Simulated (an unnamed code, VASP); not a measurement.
**One calculation of BP, two programs**

```
B P
1.0
     0.00000    2.26005    2.26005
     2.26005    0.00000    2.26005
     2.26005    2.26005    0.00000
B P
1 1
Direct
  0.00000 0.00000 0.00000
  0.75000 0.75000 0.75000
```

Alike in both runs: task single point; functional PBEsol; k mesh 12 × 12 × 12; occupations gaussian, width 0.05 eV; collinear spin.

|  | VASP | unnamed code |
| --- | --- | --- |
| version | VASP 6.6.1 | unnamed code |
| potentials or method | VASP PAW PBE potentials, release 64 (B, P) | scalar-relativistic, plane waves, PAW |
| plane-wave cutoff (eV) | 500 | 420 |
| valence electrons in the cell | 8 | 8 |

The unnamed code gave:

* pressure (GPa): 0.0

Question: Estimate VASP's values.

Answer: Pressure (GPa): 0.1.

VASP's potentials were made for PBE, not for PBEsol. With one functional, cell and mesh, what is left measures potentials, basis and numerics. The unnamed code's warnings: no starting moments.

How long it took:

|  | VASP | unnamed code |
| --- | --- | --- |
| wall time | not given | 1.1 s |
| run on | 1 core | 4 threads |
| processor | Intel Xeon 8259CL | not recorded |
| launch command | `mpirun -np 1 vasp_std > vasp.out` | `dft run input.yaml --threads 4 --pin off --max-ram 4096MiB --backend cpu --events-out ev --progress --plain --runs-dir out` |

Each time is that of a single run on a shared host, so it is rough. A time includes anything else that the run computed. The unnamed code was a development build.
